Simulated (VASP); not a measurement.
Input of a VASP 6.6.1 run:

INCAR

```
SYSTEM = Al4Co
ALGO = Normal
EDIFF = 1E-6
EDIFFG = -0.01
ENCUT = 600
GGA = PE
IBRION = 2
ISIF = 3
ISMEAR = 0
LASPH = .TRUE.
LCHARG = .FALSE.
LREAL = .FALSE.
LWAVE = .FALSE.
NELM = 100
NSW = 100
PREC = Accurate
SIGMA = 0.1
```

The input KPOINTS:

```
k-points
0
G
  8 8 8
  0 0 0
```

Contents of POSCAR:

```
Al4Co
1.0
    4.5009466086      0.0000000000      0.0000000000
    0.0000000000      4.5009466086      0.0000000000
    0.0000000000      0.0000000000      4.5009466086
Al Co
4 1
Direct
    0.5000000000      0.0000000000      0.0000000000
    0.0000000000      0.5000000000      0.0000000000
    0.0000000000      0.0000000000      0.5000000000
    0.5000000000      0.5000000000      0.5000000000
    0.0000000000      0.0000000000      0.0000000000
```

Potentials or basis: VASP PAW PBE potentials, release 64 (Al, Co).

Run with:

```sh
$ cat potpaw_PBE.64/Al/POTCAR potpaw_PBE.64/Co/POTCAR > POTCAR
$ mpirun -np 1 vasp_std > vasp.out
```

(1) What does it give for the relaxed cell?

(2) Predict the band gap on the k mesh.

(3) Estimate the space group after relaxing (to 0.1 Å).

(4) What does it give for the relaxed volume?

Answers

(1) a = 4.505 Å, b = 4.505 Å, c = 4.505 Å, α = 90.00°, β = 90.00°, γ = 90.00°.

(2) zero (an odd number of electrons rules out a gap without spin polarisation).

(3) Pm-3m (No. 221).

(4) 18.29 Å³/atom.

Caveat: the run has no spin polarisation.

Timing: the PBE cell relaxation behind this (5 atoms in its input) needed 37 s on one MPI rank of Intel Xeon 6975P-C (Granite Rapids). The host was shared, so the time is rough.
